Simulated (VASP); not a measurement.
## Sn: relaxation of cell and atoms with PBE

Crystal: Sn.

```
CELL_PARAMETERS angstrom
-2.91964 2.91964 1.59380
2.91964 -2.91964 1.59380
2.91964 2.91964 -1.59380
ATOMIC_POSITIONS crystal
Sn 0.00000 0.00000 0.00000
Sn 0.75000 0.25000 0.50000
```

```yaml
Program: VASP 6.6.1
Task: relaxation of cell and atoms
Functional: PBE
Potentials_or_basis: VASP PAW PBE potentials, release 64 (Sn_d)
Cutoff: 600 eV
k_mesh: 10 × 10 × 10
Occupations: fermi-dirac, width 0.1 eV
Spin: no spin polarisation
Target_pressure: 20 GPa
Dipole_correction: no
Further_INCAR_settings: ALGO = Normal; EDIFF = 1e-06; IBRION = 2; EDIFFG = -0.01; NSW = 80; ISIF = 3
```

```json
{"Relaxed volume": "22.43 Å³/atom", "Relaxed cell": "a = 4.165 Å, b = 4.165 Å, c = 4.165 Å, α = 97.26°, β = 97.26°, γ = 138.35°", "Space group after relaxing (to 0.1 Å)": "I4_1/amd (No. 141)", "Energy change on relaxing (the run minimises the enthalpy)": "+287.4 meV/atom", "Ionic steps": "11", "Pressure after relaxing": "20.1 GPa", "Band gap on the k mesh": "zero (bands 14 and 15 overlap by 4.70 eV)"}
```

Step by step:
```
step  energy change (eV)  largest force (eV/Å)  pressure (GPa)  volume (Å³)
   1              0.0000                0.0000            2.40        54.34
   2              3.6290                0.0000           84.20        34.08
   3              0.5008                0.0000           18.29        45.50
   4              0.5517                0.0000           19.42        45.06
   5              0.5792                0.0000           20.09        44.84
   6              0.5782                0.0000           20.09        44.84
   7              0.5782                0.0000           20.09        44.84
   8              0.5782                0.0000           20.09        44.84
   9              0.5782                0.0000           20.09        44.84
  10              0.5687                0.0000           19.88        44.91
  11              0.5748                0.0000           20.05        44.86
```

Final structure:
```
Sn
1.0
    -2.75240    2.75240    1.48050
     2.75240   -2.75240    1.48050
     2.75240    2.75240   -1.48050
Sn
2
Cartesian
  0.0000 0.0000 0.0000
  0.0000 2.7524 0.7402
```

Levels at points of the mesh, in eV from the Fermi level:
```csv
k point,band 12,band 13,band 14,band 15,band 16,band 17
"(0.00, 0.00, 0.00)",-3.21,-2.65,-2.65,2.57,7.03,7.03
"(0.50, 0.00, 0.00)",-6.21,-2.27,-2.12,-1.51,2.02,3.27
"(0.50, 0.50, 0.00)",-10.12,0.44,0.44,1.80,1.80,7.02
"(0.50, 0.50, 0.50)",-8.21,-6.07,-6.07,5.94,5.94,11.10
```

It took 16 min on 1 thread of Intel Xeon 8259CL, with other jobs on the host, peak memory 0.28 GiB.

Caveat: the cell is relaxed towards a set pressure, so the run minimises the enthalpy, not the energy; the volume moved by over 15 % at a fixed basis, so the end points are rough; spin-orbit coupling is left out, which moves the levels of the heavy elements.
